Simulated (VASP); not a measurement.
# NaI (Fm-3m) in VASP: further runs, part 2 of 2

VASP 6.6.1. The steps go on from the part before.

**3. Single point, PBE**

This run uses another cell than the first one, of 34.72 Å³/atom.

File INCAR:

```
ALGO = Normal
EDIFF = 1E-6
ENCUT = 520
GGA = PE
ISIF = 2
ISMEAR = -1
LASPH = True
LCHARG = False
LREAL = False
LWAVE = False
NBANDS = 14
NELM = 60
PREC = Accurate
SIGMA = 0.02
```

File KPOINTS:

```
k-points
0
Gamma
  6 6 6
```

File POSCAR:

```
NaI
1.0
    0.0000000000      3.2623459355      3.2623459355
    3.2623459355      0.0000000000      3.2623459355
    3.2623459355      3.2623459355      0.0000000000
Na I
1 1
Direct
    0.0000000000      0.0000000000      0.0000000000
    0.5000000000      0.5000000000      0.5000000000
```

Potentials or basis: VASP PAW PBE potentials, release 64 (Na_pv, I).

On the command line:

```
> cat potpaw_PBE.64/Na_pv/POTCAR potpaw_PBE.64/I/POTCAR > POTCAR
> mpirun -np 1 vasp_std > vasp.out
```

OUTCAR:

```text
EDIFF = 1E-6
   ENCUT = 520
   GGA = PE
   ISIF = 2
   ISMEAR = -1
   LASPH = True
   LREAL = False
   NELM = 60
   PREC = Accurate

 ion  position               nearest neighbor table
   1  0.000  0.000  0.000-
   2  0.500  0.500  0.500-

  LATTYP: Found a face centered cubic cell.
 ALAT       =     6.5246918710

  Lattice vectors:

 A1 = (   0.0000000000,   3.2623459355,   3.2623459355)
 A2 = (   3.2623459355,   0.0000000000,   3.2623459355)
 A3 = (   3.2623459355,   3.2623459355,   0.0000000000)

Analysis of symmetry for initial positions (statically):
=====================================================================
 Subroutine PRICEL returns:
 Original cell was already a primitive cell.

 Routine SETGRP: Setting up the symmetry group for a
 face centered cubic supercell.

 Subroutine GETGRP returns: Found 48 space group operations
 (whereof 48 operations were pure point group operations)
 out of a pool of 48 trial point group operations.

The static configuration has the point symmetry O_h .

Analysis of symmetry for dynamics (positions and initial velocities):
=====================================================================
 Subroutine PRICEL returns:
 Original cell was already a primitive cell.

 Routine SETGRP: Setting up the symmetry group for a
 face centered cubic supercell.

 Subroutine GETGRP returns: Found 48 space group operations
 (whereof 48 operations were pure point group operations)
 out of a pool of 48 trial point group operations.

The dynamic configuration has the point symmetry O_h .

 Subroutine INISYM returns: Found 48 space group operations
[... 110 lines left out ...]
  Fermi-wavevector in a.u.,A,eV,Ry     =   0.959940  1.814024 12.537566  0.921485
  Thomas-Fermi vector in A             =   2.089181
   LORBIT       =      0    0 simple, 1 ext, 2 COOP (PROOUT), +10 PAW based schemes
   GGA     = PE    functional components
   LHFCALC =     F    Hartree Fock is set to
   AEXX    =    0.0000 exact exchange contribution
   IVDW    =     0    specifies the selected vdW correction
   LEPSILON=     F    determine dielectric tensor
   LRPA    =     F    only Hartree local field effects (RPA)
 non-spin polarized calculation
  energy-cutoff  :      520.00
  volume of cell :       69.44
 maximum number of plane-waves:      1893
 NGX is ok and might be reduce to    36

 number of electron      13.9999993 magnetization

 Free energy of the ion-electron system (eV)
  ---------------------------------------------------
  ext. energy  EPLUGINS =         0.00000000
  ---------------------------------------------------
  free energy    TOTEN  =        -5.38740083 eV

  energy without entropy =       -5.38740083  energy(sigma->0) =       -5.38740083

 E-fermi :   1.1334     XC(G=0):  -7.6087

 val. band max:        0.6428044450   @ k =   0.0000   0.0000   0.0000
 cond. band min:       4.2208839601   @ k =   0.0000   0.0000   0.0000
 fundamental gap:      3.5780795151
 Fermi energy:         1.1333853053

 k-point     1 :       0.0000    0.0000    0.0000
  band No.  band energies     occupation
      1     -21.8265      2.00000
      2     -21.8265      2.00000
      3     -21.8265      2.00000
      4     -10.3148      2.00000
      5       0.6428      2.00000
      6       0.6428      2.00000
      7       0.6428      2.00000
      8       4.2209      0.00000
      9       8.5712      0.00000
     10       8.5712      0.00000
     11       8.5712      0.00000
     12      10.3505      0.00000
     13      10.3505      0.00000
     14      11.0593      0.00000
[... 241 lines left out ...]
      1     -21.8295      2.00000
      2     -21.8284      2.00000
      3     -21.8280      2.00000
      4      -9.9454      2.00000
      5      -0.9560      2.00000
      6      -0.4129      2.00000
      7      -0.2059      2.00000
      8       5.9557      0.00000
      9       7.1488      0.00000
     10       9.1297      0.00000
     11       9.1897      0.00000
     12      12.1110      0.00000
     13      12.9741      0.00000
     14      13.1326      0.00000

------------------------ aborting loop because EDIFF is reached ----------------------------------------

  FORCE on cell =-STRESS in cart. coord.  units (eV):
  Direction    XX          YY          ZZ          XY          YZ          ZX
  --------------------------------------------------------------------------------------
  -------------------------------------------------------------------------------------
  Total        0.0235465      0.0235465      0.0235465      0.0000000     -0.0000000     -0.0000000
  in kB        0.5432720      0.5432720      0.5432720      0.0000000     -0.0000000     -0.0000000
  external PRESSURE =       0.5432720 kB  Pullay stress =       0.0000000 kB

 VOLUME and BASIS-vectors are now :
 -----------------------------------------------------------------------------
  energy-cutoff  :      520.00
  volume of cell :       69.44
      direct lattice vectors                 reciprocal lattice vectors
     0.000000000  3.262345935  3.262345935    -0.153263943  0.153263943  0.153263943
     3.262345935  0.000000000  3.262345935     0.153263943 -0.153263943  0.153263943
     3.262345935  3.262345935  0.000000000     0.153263943  0.153263943 -0.153263943

 POSITION                                       TOTAL-FORCE (eV/Angst)
 -----------------------------------------------------------------------------------
      0.00000      0.00000      0.00000         0.000000      0.000000     -0.000000
      3.26235      3.26235      3.26235        -0.000000     -0.000000      0.000000
 -----------------------------------------------------------------------------------
    total drift:                                0.000000      0.000000      0.000000

  FREE ENERGIE OF THE ION-ELECTRON SYSTEM (eV)
  ---------------------------------------------------
  free  energy   TOTEN  =        -5.3874008327 eV

  energy  without entropy=       -5.3874008327  energy(sigma->0) =       -5.38740083
```

stdout:

```text
POSCAR found type information on POSCAR NaI
 POSCAR found :  2 types and       2 ions
 scaLAPACK will be used
 LDA part: xc-table for (Slater+PW92), standard interpolation
 POSCAR, INCAR and KPOINTS ok, starting setup
 FFT: planning ... GRIDC
 FFT: planning ... GRID_SOFT
 FFT: planning ... GRID
 WAVECAR not read
 entering main loop
```

Run time: 43 s. Hardware: 1 thread of Intel Xeon 8259CL, shared host; peak memory 0.21 GiB.

What came out:

| Item | Value |
| --- | --- |
| Free energy | -5.3874 eV |
| Pressure | 0.1 GPa |
| Band gap on the k mesh | 3.58 eV |

Levels at points of the mesh, in eV from the valence-band top:
| k point | band 4 | band 5 | band 6 | band 7 | band 8 | band 9 | band 10 | band 11 |
| --- | --- | --- | --- | --- | --- | --- | --- | --- |
| (0.00, 0.00, 0.00) | -10.96 | 0.00 | 0.00 | 0.00 | 3.58 | 7.93 | 7.93 | 7.93 |
| (0.50, 0.00, 0.00) | -10.67 | -2.10 | -0.27 | -0.27 | 5.09 | 7.42 | 7.42 | 8.55 |
| (0.50, 0.50, 0.00) | -10.59 | -1.82 | -0.71 | -0.71 | 4.47 | 5.60 | 9.72 | 11.16 |

Caveat: spin-orbit coupling is left out, which moves the levels of the heavy elements.

**4. Single point, r2SCAN**

File POSCAR:

```
NaI
1.0
    0.0000000000      3.2297205588      3.2297205588
    3.2297205588      0.0000000000      3.2297205588
    3.2297205588      3.2297205588      0.0000000000
Na I
1 1
Direct
    0.0000000000      0.0000000000      0.0000000000
    0.5000000000      0.5000000000      0.5000000000
```

File INCAR.step1:

```
SYSTEM = NaI
ALGO = Normal ; EDIFF = 1E-4
ENCUT = 520 ; GGA = PE
ISMEAR = -1 ; LASPH = .True.
LCHARG = .False. ; LREAL = .False.
LWAVE = .True. ; NBANDS = 14
NELM = 80 ; PREC = Accurate
SIGMA = 0.02
```

File INCAR.step2:

```
SYSTEM = NaI
ALGO = Normal ; EDIFF = 1E-6
ENCUT = 520 ; ISIF = 2
ISMEAR = -1 ; ISTART = 1
LASPH = .True. ; LCHARG = .True.
LELF = .True. ; LMIXTAU = .True.
LREAL = .False. ; LVHAR = .True.
LWAVE = .False. ; METAGGA = R2SCAN
NBANDS = 14 ; NELM = 80
PREC = Accurate ; SIGMA = 0.02
```

File KPOINTS:

```
k-points
0
Gamma
  6 6 6
  0 0 0
```

On the command line:

```
> cat potpaw_PBE.64/Na_pv/POTCAR potpaw_PBE.64/I/POTCAR > POTCAR
> cp INCAR.step1 INCAR
> mpirun -np 1 vasp_std > vasp.out
> cp INCAR.step2 INCAR
> mpirun -np 1 vasp_std > vasp.out
```

Wall time 1.9 min (1 thread of Intel Xeon 8259CL, shared host); peak memory 0.21 GiB.

It converged, with:

- Free energy: -31.0858 eV
- Pressure: -0.1 GPa
- Band gap on the k mesh: 4.46 eV

Levels at points of the mesh, in eV from the valence-band top:
```
           k point  band 5  band 6  band 7  band 8  band 9  band 10
(0.00, 0.00, 0.00)    0.00    0.00    0.00    4.46    8.47     8.47
(0.50, 0.00, 0.00)   -2.21   -0.30   -0.30    5.70    8.08     8.08
(0.50, 0.50, 0.00)   -1.95   -0.77   -0.77    5.23    6.01    10.77
```

Caveat: the PAW data sets were made with another functional, which shifts forces and pressure a little; spin-orbit coupling is left out, which moves the levels of the heavy elements.

**5. Overview**

```csv
level,cell,k mesh,smearing,gap on the mesh (eV),pressure (GPa)
PBE,"a = 4.568 Å, angles 60.0°, 2 atoms",4 × 4 × 4,gaussian 0.01 eV,3.66,0.6
PBE,"a = 4.614 Å, angles 60.0°, 2 atoms",6 × 6 × 6,fermi-dirac 0.02 eV,3.58,0.1
r2SCAN,"a = 4.568 Å, angles 60.0°, 2 atoms",6 × 6 × 6,fermi-dirac 0.02 eV,4.46,-0.1
```

Alike in all rows: task single point; potentials or basis VASP PAW PBE potentials, release 64 (Na_pv, I); no spin polarisation; cutoff (eV) 520.

Caveats: some runs use coarse meshes; spin-orbit coupling is left out, which moves the levels of the heavy elements; the PAW data sets were made with another functional, which shifts forces and pressure a little (at least some runs).

Absolute energies hang on the potentials; compare differences alone.
